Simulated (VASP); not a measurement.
Ta:

```
Ta
1.0
    -1.65128    1.65128    1.65128
     1.65128   -1.65128    1.65128
     1.65128    1.65128   -1.65128
Ta
1
Direct
  0.00000 0.00000 0.00000
```

```yaml
Program: VASP 6.6.1
Task: relaxation of cell and atoms
Functional: RPBE
Potentials_or_basis: VASP PAW PBE potentials, release 64 (Ta_pv)
Cutoff: 500 eV
k_mesh: 14 × 14 × 14
Occupations: fermi-dirac, width 0.1 eV
Spin: no spin polarisation
```

At the start: pressure 6.7 GPa; volume 18.01 Å³/atom.

Q: Where does the relaxation end?

A: Over 4 steps the energy falls by 12.3 meV/atom and the volume is 18.62 Å³/atom (+3.4 %); space group Im-3m (No. 229, to 0.1 Å) before and after.

Step by step:
```tsv
step	energy change (eV)	largest force (eV/Å)	pressure (GPa)	volume (Å³)
1	0.0000	0.0000	6.70	18.01
2	0.0449	0.0000	-12.04	20.05
3	-0.0123	0.0000	-0.16	18.63
4	-0.0123	0.0000	-0.01	18.62
```

Final structure:
```xyz
1
Lattice="-1.6696 1.6696 1.6696 1.6696 -1.6696 1.6696 1.6696 1.6696 -1.6696" Properties=species:S:1:pos:R:3 pbc="T T T"
Ta    0.0000    0.0000    0.0000
```

Caveat: the PAW data sets were made with another functional, which shifts forces and pressure a little.

Cost: the RPBE cell relaxation behind this needed 36 s of wall time on one MPI rank of Intel Xeon (Emerald Rapids). Command: `mpirun -np 1 vasp_std > vasp.out`. The host was shared, so the time is rough.
